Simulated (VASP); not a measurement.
A run of VASP 6.6.1:

INCAR

```
  ALGO = Normal
  EDIFF = 1E-6
  EDIFFG = -0.01
  ENCUT = 520
  GGA = PE
  IBRION = 2
  ISIF = 2
  ISMEAR = 0
  LASPH = T
  LCHARG = F
  LREAL = F
  LWAVE = F
  NELM = 100
  NSW = 50
  PREC = Accurate
  SIGMA = 0.02
```

Contents of KPOINTS:

```
k-points
0
Gamma
  4 4 4
```

POSCAR

```
Mg3CdTe4
1.0
    6.3337038641      0.0000000000      0.0000000000
    0.0000000000      6.3337038641      0.0000000000
    0.0000000000      0.0000000000      6.3337038641
Mg Cd Te
3 1 4
Direct
    0.0000000000      0.0000000000      0.5000000000
    0.0000000000      0.5000000000      0.0000000000
    0.5000000000      0.0000000000      0.0000000000
    0.5000000000      0.5000000000      0.5000000000
    0.7535777648      0.7535777648      0.7535777648
    0.7535777648      0.2464222352      0.2464222352
    0.2464222352      0.7535777648      0.2464222352
    0.2464222352      0.2464222352      0.7535777648
```

Potentials or basis: VASP PAW PBE potentials, release 64 (Mg, Cd, Te).

Run with:

```console
$ cat potpaw_PBE.64/Mg/POTCAR potpaw_PBE.64/Cd/POTCAR potpaw_PBE.64/Te/POTCAR > POTCAR
$ mpirun -np 1 vasp_std > vasp.out
```

Hardware: 1 thread of Intel Xeon 8481C (shared host).

Q: How long does it take, and how much memory?

A: Run time: 3.1 min on 1 thread of Intel Xeon 8481C (shared host), peak memory 0.37 GiB. Counts: scf iterations 22, k points 10, ion steps 3.
